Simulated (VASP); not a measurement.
# TiAl16N16 (a cell with a defect) in VASP: single point with PBE

Aim: the single point of TiAl16N16 (a cell with a defect) with PBE.

Program: VASP 6.6.1. These are calculated values, not measurements. Logs are shortened: lines on timing, memory, paths and dates and some standing lists are left out, and cuts for length are marked.

## 1. The cell of the first run

The cell holds a defect, 33 atoms: a = 6.260 Å, b = 6.260 Å, c = 10.035 Å, α = 90.00°, β = 90.00°, γ = 120.00°.

## 2. Single point, PBE

Input file INCAR:

```
SYSTEM = TiAl16N16
PREC = Accurate ; ENCUT = 520
EDIFF = 1E-6 ; ISMEAR = -1
SIGMA = 0.01 ; LREAL = Auto
LASPH = .True. ; NELM = 120
ALGO = Normal ; ISIF = 2
LWAVE = .False. ; LCHARG = .False.
GGA = PE ; NBANDS = 92
GGA_COMPAT = .False.
```

Input file KPOINTS:

```
Automatic mesh
0
Gamma
  1 1 1
  0.25 0.25 0.25
```

Input file POSCAR:

```
TiAl16N16
1.0
    6.2595139100      0.0000000600      0.0000000000
   -3.1297570100      5.4208980300      0.0000000000
    0.0000000000      0.0000000000     10.0348065900
Al N Ti
16 16 1
Direct
    0.3678378307      0.1906403648      0.2487265676
    0.1672534168      0.3377984570      0.5016795246
    0.3304504360      0.1663445752      0.7508182577
    0.1547672999      0.3193871165      0.9976218186
    0.3304356821      0.6465635326      0.2516029559
    0.1874040855      0.8468381001      0.5044413118
    0.3320520802      0.6646585049      0.7546603845
    0.1526697790      0.8346349564      1.0043026649
    0.7943860128      0.1907340715      0.2540330974
    0.6703254695      0.3434578458      0.5064755314
    0.8317677339      0.1675742552      0.7474746955
    0.6631872696      0.3375584544      0.9869944090
    0.9285399608      0.5841155703      0.2839973022
    0.6696973091      0.8395490811      0.5022247270
    0.8356935077      0.6703715749      0.7471789250
    0.6719262289      0.8385330133      0.9972168283
    0.3415852422      0.1783082755      0.4375035992
    0.1528767266      0.3050239982      0.1907096049
    0.3286167874      0.1642607877      0.9366628959
    0.1667298998      0.3317695666      0.6890228464
    0.3403410428      0.6688734891      0.4436621633
    0.1962124423      0.8451079439      0.1952578739
    0.3234323806      0.6616460890      0.9424243422
    0.1715217694      0.8344973406      0.6889527903
    0.8290367919      0.1724802690      0.4479026038
    0.6663503199      0.3688663666      0.1748524981
    0.8262089985      0.1704719302      0.9333612876
    0.6643003293      0.3341295022      0.6898783686
    0.8487665881      0.6891778684      0.4380614574
    0.6234906813      0.8691644699      0.1792558714
    0.8278120994      0.6643526461      0.9302112518
    0.6663440907      0.8319186111      0.6892527462
   -0.0686200405     -0.0674554278      0.2368102443
```

Potentials or basis: VASP PAW PBE potentials, release 64 (Al, N, Ti_sv).

Command:

```sh
$ cat potpaw_PBE.64/Al/POTCAR potpaw_PBE.64/N/POTCAR potpaw_PBE.64/Ti_sv/POTCAR > POTCAR
$ mpirun -np 1 vasp_std > vasp.out
```

OUTCAR:

```text
SYSTEM = TiAl16N16
   PREC = Accurate
   ENCUT = 520
   EDIFF = 1E-6
   ISMEAR = -1
   LREAL = Auto
   LASPH = .True.
   NELM = 120
   ISIF = 2
   GGA = PE

 ion  position               nearest neighbor table
   1  0.368  0.191  0.249-  26 1.79  17 1.90  18 1.90  22 1.95  33 2.38   9 2.67   5 2.98  10 3.06
                            12 3.08   8 3.13   4 3.14  13 3.14   2 3.17   6 3.17   5 3.29
   2  0.167  0.338  0.502-  20 1.88  21 1.89  25 1.91  17 1.92   5 3.02  11 3.06   3 3.09   7 3.10
                            14 3.12   6 3.13  10 3.13  10 3.13   6 3.14  14 3.14   1 3.17   9 3.21
   3  0.330  0.166  0.751-  19 1.86  20 1.89  24 1.90  28 1.91  12 2.98   6 3.02   4 3.05  10 3.07
                             2 3.09  15 3.10   7 3.11   8 3.12  11 3.13  11 3.13   7 3.15  15 3.16
   4  0.155  0.319  0.998-  19 1.89  27 1.90  23 1.94  18 1.94  16 3.02   8 3.03   3 3.05  11 3.06
                             7 3.07   5 3.11  12 3.13  12 3.14   1 3.14   8 3.23  16 3.24   9 3.25
   5  0.330  0.647  0.252-  30 1.81  22 1.90  21 1.93  18 1.95  13 2.37   1 2.98   2 3.02   4 3.11
                            14 3.12   9 3.13   6 3.15  16 3.16   8 3.18   9 3.19   1 3.29
   6  0.187  0.847  0.504-  24 1.85  21 1.90  17 1.92  29 1.95  13 2.75   3 3.02  14 3.04  10 3.07
                             7 3.08  15 3.09   2 3.13   2 3.14   5 3.15   1 3.17  10 3.19  14 3.22
   7  0.332  0.665  0.755-  23 1.88  24 1.91  20 1.92  32 1.93  16 3.05   4 3.07   6 3.08   2 3.10
                             3 3.11  11 3.12  14 3.13  15 3.13  15 3.14  11 3.14   8 3.14   3 3.15
   8  0.153  0.835  0.004-  31 1.91  19 1.91  22 1.93  23 1.96  33 2.93  16 3.02   4 3.03  12 3.09
                            15 3.10   3 3.12   1 3.13   7 3.14  12 3.18   5 3.18  13 3.18   4 3.23
   9  0.794  0.191  0.254-  26 1.85  30 1.90  25 1.97  18 2.08  33 2.18  13 2.19   1 2.67  10 2.95
                            12 3.07   5 3.13  14 3.15   5 3.19   2 3.21  16 3.22   4 3.25
  10  0.670  0.343  0.506-  28 1.84  25 1.88  17 1.91  29 2.00  13 2.73   9 2.95  15 3.00  11 3.03
                             1 3.06   6 3.07   3 3.07  14 3.11   2 3.13   2 3.13  14 3.15   6 3.19
  11  0.832  0.168  0.747-  27 1.87  28 1.90  20 1.91  32 1.91  12 3.02  10 3.03  14 3.04   4 3.06
                             2 3.06  16 3.08   7 3.12  15 3.12   3 3.13   3 3.13  15 3.14   7 3.14
  12  0.663  0.338  0.987-  31 1.86  27 1.87  19 1.88  26 1.89   3 2.98  15 3.01  11 3.02   9 3.07
                             1 3.08   8 3.09  16 3.11   4 3.13   4 3.14  16 3.15   8 3.18
  13  0.929  0.584  0.284-  29 1.84  26 1.87  22 1.88   9 2.19  33 2.22   5 2.37  10 2.73   6 2.75
                             1 3.14   8 3.18
  14  0.670  0.840  0.502-  32 1.88  21 1.88  25 1.89  29 1.90  33 3.03  11 3.04   6 3.04  15 3.06
                            10 3.11   2 3.12   5 3.12   7 3.13   2 3.14   9 3.15  10 3.15   6 3.22
  15  0.836  0.670  0.747-  31 1.84  32 1.89  28 1.91  24 1.91  10 3.00  12 3.01  14 3.06  16 3.09
                             6 3.09   8 3.10   3 3.10  11 3.12   7 3.13  11 3.14   7 3.14   3 3.16
  16  0.672  0.839  0.997-  30 1.88  27 1.91  31 1.91  23 1.97  33 2.79   4 3.02   8 3.02   7 3.05
                            11 3.08  15 3.09  12 3.11  12 3.15   5 3.16   9 3.22   8 3.24   4 3.24
  17  0.342  0.178  0.438-   1 1.90  10 1.91   6 1.92   2 1.92
  18  0.153  0.305  0.191-   1 1.90   4 1.94   5 1.95  33 2.08   9 2.08
  19  0.329  0.164  0.937-   3 1.86  12 1.88   4 1.89   8 1.91
  20  0.167  0.332  0.689-   2 1.88   3 1.89  11 1.91   7 1.92
  21  0.340  0.669  0.444-  14 1.88   2 1.89   6 1.90   5 1.93
  22  0.196  0.845  0.195-  13 1.88   5 1.90   8 1.93   1 1.95  33 2.03
  23  0.323  0.662  0.942-   7 1.88   4 1.94   8 1.96  16 1.97
  24  0.172  0.834  0.689-   6 1.85   3 1.90   7 1.91  15 1.91
  25  0.829  0.172  0.448-  10 1.88  14 1.89   2 1.91   9 1.97
  26  0.666  0.369  0.175-   1 1.79   9 1.85  13 1.87  12 1.89
  27  0.826  0.170  0.933-  11 1.87  12 1.87   4 1.90  16 1.91
  28  0.664  0.334  0.690-  10 1.84  11 1.90   3 1.91  15 1.91
  29  0.849  0.689  0.438-  13 1.84  14 1.90   6 1.95  10 2.00
  30  0.623  0.869  0.179-   5 1.81  33 1.85  16 1.88   9 1.90
  31  0.828  0.664  0.930-  15 1.84  12 1.86   8 1.91  16 1.91
  32  0.666  0.832  0.689-  14 1.88  15 1.89  11 1.91   7 1.93
  33  0.931  0.933  0.237-  30 1.85  22 2.03  18 2.08   9 2.18  13 2.22   1 2.38  16 2.79   8 2.93
                            14 3.03

  LATTYP: Found a hexagonal cell.
 ALAT       =     6.2595139100
 C/A-ratio  =     1.6031287308

  Lattice vectors:

 A1 = (   6.2595139100,   0.0000000600,   0.0000000000)
 A2 = (  -3.1297570100,   5.4208980300,   0.0000000000)
 A3 = (   0.0000000000,   0.0000000000,  10.0348065900)

Analysis of symmetry for initial positions (statically):
=====================================================================
 Subroutine PRICEL returns:
 Original cell was already a primitive cell.

 Routine SETGRP: Setting up the symmetry group for a
 hexagonal supercell.

 Subroutine GETGRP returns: Found  1 space group operations
 (whereof  1 operations were pure point group operations)
 out of a pool of 24 trial point group operations.

The static configuration has the point symmetry C_1 .

Analysis of symmetry for dynamics (positions and initial velocities):
[... 120 lines left out ...]
  Shift w.r.t. Gamma in fractional coordinates (k-lattice)
     0.250000000  0.250000000  0.250000000

 Subroutine IBZKPT returns following result:
 ===========================================

 Found      6 irreducible k-points:

 Following reciprocal coordinates:
            Coordinates               Weight
  0.250000  0.250000  0.250000      2.000000
 -0.250000  0.500000  0.250000      2.000000
  0.500000  0.250000  0.250000      2.000000
 -0.250000 -0.250000  0.250000      2.000000
  0.250000  0.500000  0.250000      2.000000
  0.500000 -0.250000  0.250000      2.000000
   k-points           NKPTS =      6   k-points in BZ     NKDIM =      6   number of bands    NBANDS=     92
   number of dos      NEDOS =    301   number of ions     NIONS =     33
   total plane-waves  NPLWV = 184320
   dimension x,y,z NGX =    48 NGY =   48 NGZ =   80
   dimension x,y,z NGXF=    96 NGYF=   96 NGZF=  160
   ions per type =              16  16   1
   NGX,Y,Z   is equivalent  to a cutoff of  12.75, 12.75, 13.25 a.u.
   NGXF,Y,Z  is equivalent  to a cutoff of  25.50, 25.50, 26.51 a.u.
 SYSTEM =  TiAl16N16
   PREC   = accura    normal or accurate (medium, high low for compatibility)
   ISTART =      0    job   : 0-new  1-cont  2-samecut
   ICHARG =      2    charge: 1-file 2-atom 10-const
   ISPIN  =      1    spin polarized calculation?
   LNONCOLLINEAR =      F non collinear calculations
   LSORBIT =      F    spin-orbit coupling
   LASPH  =      T    aspherical Exc in radial PAW
   ENCUT  =  520.0 eV  38.22 Ry    6.18 a.u.  11.64 11.64 18.66*2*pi/ulx,y,z
   NELM   =    120;   NELMIN=  2; NELMDL= -5     # of ELM steps
   EDIFF  = 0.1E-05   stopping-criterion for ELM
   LREAL  =      T    real-space projection
   EDIFFG = 0.1E-04   stopping-criterion for IOM
   NSW    =      0    number of steps for IOM
   IBRION =     -1    ionic relax: 0-MD 1-quasi-New 2-CG
   NFREE  =      0    steps in history (QN), initial steepest desc. (CG)
   ISIF   =      2    stress and relaxation
   ISYM   =      2    0-nonsym 1-usesym 2-fastsym
   POTIM  = 0.5000    time-step for ionic-motion
   TEBEG  =    0.0;   TEEND  =   0.0 temperature during run
   PSTRESS=    0.0 pullay stress
   NELECT =     140.0000    total number of electrons
   NUPDOWN=      -1.0000    fix difference up-down
   EMIN   =  10.00;   EMAX   =-10.00  energy-range for DOS
   EFERMI =   0.00;   METHOD = LEGACY
   ISMEAR =    -1;   SIGMA  =   0.01  broadening in eV -4-tet -1-fermi 0-gaus
   EFERMI_NEDOS =   21; number of points for ismear=-14 and -15
   IALGO  =     38    algorithm
   IMIX   =      4    mixing-type and parameters
     AMIX     =   0.40;   BMIX     =  1.00
     AMIX_MAG =   1.60;   BMIX_MAG =  1.00
  volume/ion in A,a.u.               =      10.32        69.63
  Fermi-wavevector in a.u.,A,eV,Ry     =   1.217336  2.300432 20.162576  1.481908
  Thomas-Fermi vector in A             =   2.352660
   LORBIT       =      0    0 simple, 1 ext, 2 COOP (PROOUT), +10 PAW based schemes
   GGA     = PE    functional components
   LHFCALC =     F    Hartree Fock is set to
   AEXX    =    0.0000 exact exchange contribution
   IVDW    =     0    specifies the selected vdW correction
   LEPSILON=     F    determine dielectric tensor
   LRPA    =     F    only Hartree local field effects (RPA)
 non-spin polarized calculation
  energy-cutoff  :      520.00
  volume of cell :      340.50
 maximum number of plane-waves:      9148
 NGX is ok and might be reduce to    48

 number of electron     140.0000002 magnetization

 Free energy of the ion-electron system (eV)
  ---------------------------------------------------
  ext. energy  EPLUGINS =         0.00000000
  ---------------------------------------------------
  free energy    TOTEN  =      -235.81470980 eV

  energy without entropy =     -235.81439820  energy(sigma->0) =     -235.81455400

 E-fermi :  10.2251     XC(G=0): -11.1041

 val. band max:       10.1747069628   @ k =   0.5000   0.2500   0.2500
 cond. band min:      10.2757155665   @ k =  -0.2500   0.5000   0.2500
 fundamental gap:      0.1010086037
 Fermi energy:        10.2251333640

 k-point     1 :       0.2500    0.2500    0.2500
  band No.  band energies     occupation
      1     -46.8966      2.00000
      2     -23.7193      2.00000
      3     -23.4760      2.00000
      4     -23.0994      2.00000
      5      -8.3078      2.00000
      6      -7.8772      2.00000
[... 499 lines left out ...]
     81      13.0335      0.00000
     82      13.1426      0.00000
 [bands above 82 left out]

------------------------ aborting loop because EDIFF is reached ----------------------------------------

  FORCE on cell =-STRESS in cart. coord.  units (eV):
  Direction    XX          YY          ZZ          XY          YZ          ZX
  --------------------------------------------------------------------------------------
  -------------------------------------------------------------------------------------
  Total       32.7792498     22.1964730     22.7088532    -10.2784192      1.7462316      1.5767038
  in kB      154.2370594    104.4416435    106.8525596    -48.3633142      8.2165892      7.4189057
  external PRESSURE =     121.8437542 kB  Pullay stress =       0.0000000 kB

 VOLUME and BASIS-vectors are now :
 -----------------------------------------------------------------------------
  energy-cutoff  :      520.00
  volume of cell :      340.50
      direct lattice vectors                 reciprocal lattice vectors
     6.259513910  0.000000060  0.000000000     0.159756813  0.092235641  0.000000000
    -3.129757010  5.420898030  0.000000000    -0.000000002  0.184471279  0.000000000
     0.000000000  0.000000000 10.034806590     0.000000000  0.000000000  0.099653141

 POSITION                                       TOTAL-FORCE (eV/Angst)
 -----------------------------------------------------------------------------------
      1.70583      1.03344      2.49592         0.023305     -0.094631     -0.114473
     -0.01030      1.83117      5.03426        -0.060077      0.079795     -0.079939
      1.54784      0.90174      7.53432         0.069390     -0.054617     -0.017054
     -0.03084      1.73136     10.01094        -0.014380      0.305656      0.043725
      0.04478      3.50495      2.52479         0.213838     -0.121254     -0.031247
     -1.47734      4.59062      5.06197        -0.110250      0.058870     -0.041934
[... 25 lines left out ...]
      1.56729      4.50975      6.91652        -0.143668      0.110316      0.078486
      2.91135      5.05523      2.37635        -0.922134     -0.526954      0.398533
 -----------------------------------------------------------------------------------
    total drift:                               -0.012340      0.001109     -0.002191

  FREE ENERGIE OF THE ION-ELECTRON SYSTEM (eV)
  ---------------------------------------------------
  free  energy   TOTEN  =      -235.8147098003 eV

  energy  without entropy=     -235.8143982012  energy(sigma->0) =     -235.81455400
```

It took 9.3 min on 1 thread of Intel Xeon 8481C, shared host; peak memory 0.49 GiB.

What came out:

```
Free energy            : -235.8147 eV
Pressure               : 12.2 GPa
Largest force          : 1.134 eV/Å
Band gap on the k mesh : 0.10 eV
```

Forces in eV/Å, atoms in the order of the input:
```
Al   0.023 -0.095 -0.114
Al  -0.060  0.080 -0.080
Al   0.069 -0.055 -0.017
Al  -0.014  0.306  0.044
Al   0.214 -0.121 -0.031
Al  -0.110  0.059 -0.042
Al   0.108 -0.046 -0.016
Al   0.334  0.070 -0.027
Al   0.272 -0.030 -0.028
Al  -0.131  0.081 -0.135
Al   0.154 -0.101 -0.044
Al  -0.212 -0.020  0.200
Al  -0.158  0.267 -0.110
Al  -0.104  0.019  0.070
Al   0.083 -0.032 -0.128
Al  -0.503 -0.111 -0.188
N    0.158 -0.064  0.117
N    0.180  0.217 -0.118
N    0.092 -0.111 -0.028
N   -0.161  0.101 -0.019
N    0.222  0.028 -0.032
N    0.287  0.168 -0.446
N    0.122 -0.046 -0.060
N   -0.162  0.053  0.063
N    0.128 -0.407 -0.013
N   -0.004  0.060 -0.100
N    0.263 -0.128 -0.002
N   -0.101  0.196  0.087
N   -0.005 -0.061  0.209
N    0.020  0.033  0.140
N    0.064  0.107  0.371
N   -0.144  0.110  0.078
Ti  -0.922 -0.527  0.399
```

Levels at points of the mesh, in eV from the valence-band top:
```
           k point  band 68  band 69  band 70  band 71  band 72  band 73
(0.25, 0.25, 0.25)    -3.76    -0.65    -0.03     0.39     0.58     0.86
```

Caveat: the k points lie up to 0.58 Å⁻¹ apart.
